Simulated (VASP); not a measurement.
Set up this calculation in VASP 6.6.1, as the native input.

| Quantity | Value |
| --- | --- |
| Task | single point |
| Functional | PBE |
| Potentials or basis | VASP PAW PBE potentials, release 64 (Be, Al, I) |
| Cutoff | 600 eV |
| k mesh | 4 × 4 × 4 |
| Occupations | gaussian, width 0.1 eV |
| Spin | no spin polarisation |
| Dipole correction | no |
| Further INCAR settings | ALGO = Normal; EDIFF = 1e-06; NBANDS = 15 |

The structure of Be2AlI lies in POSCAR:

```
Be2AlI
1.0
    3.5884313244      0.0000000000      0.0000000000
    0.0000000000      3.5884313244      0.0000000000
    0.0000000000      0.0000000000      6.6621602122
Be Al I
2 1 1
Direct
    0.5000000000      0.0000000000      0.7558910313
    0.0000000000      0.5000000000      0.2441089687
    0.5000000000      0.5000000000      0.0000000000
    0.0000000000      0.0000000000      0.5000000000
```

The cell was generated, and may not be a known phase.

One way to write it, as run:

INCAR

```
SYSTEM = Be2AlI
PREC = Accurate
ENCUT = 600
EDIFF = 1E-6
ISMEAR = 0
SIGMA = 0.1
LREAL = .FALSE.
LASPH = .TRUE.
NELM = 120
ALGO = Normal
ISIF = 2
LWAVE = .FALSE.
LCHARG = .FALSE.
GGA = PE
NBANDS = 15
GGA_COMPAT = .FALSE.
```

KPOINTS

```
regular mesh
0
G
  4 4 4
  0 0 0
```

Potentials or basis: VASP PAW PBE potentials, release 64 (Be, Al, I).

Command:

```console
$ cat potpaw_PBE.64/Be/POTCAR potpaw_PBE.64/Al/POTCAR potpaw_PBE.64/I/POTCAR > POTCAR
$ mpirun -np 1 vasp_std > vasp.out
```

It gave:

```yaml
Pressure: 0.1 GPa
Largest_force: 0.006 eV/Å
Band_gap_on_the_k_mesh: zero (bands 7 and 8 overlap by 3.69 eV)
```

Caveat: the k points lie up to 0.44 Å⁻¹ apart, too coarse for converged energies and pressures of a metal; spin-orbit coupling is left out, which moves the levels of the heavy elements.

Run time: 25 s on 1 thread of Intel(R) Xeon(R) Processor (Emerald Rapids), on a shared host, peak memory 0.23 GiB.
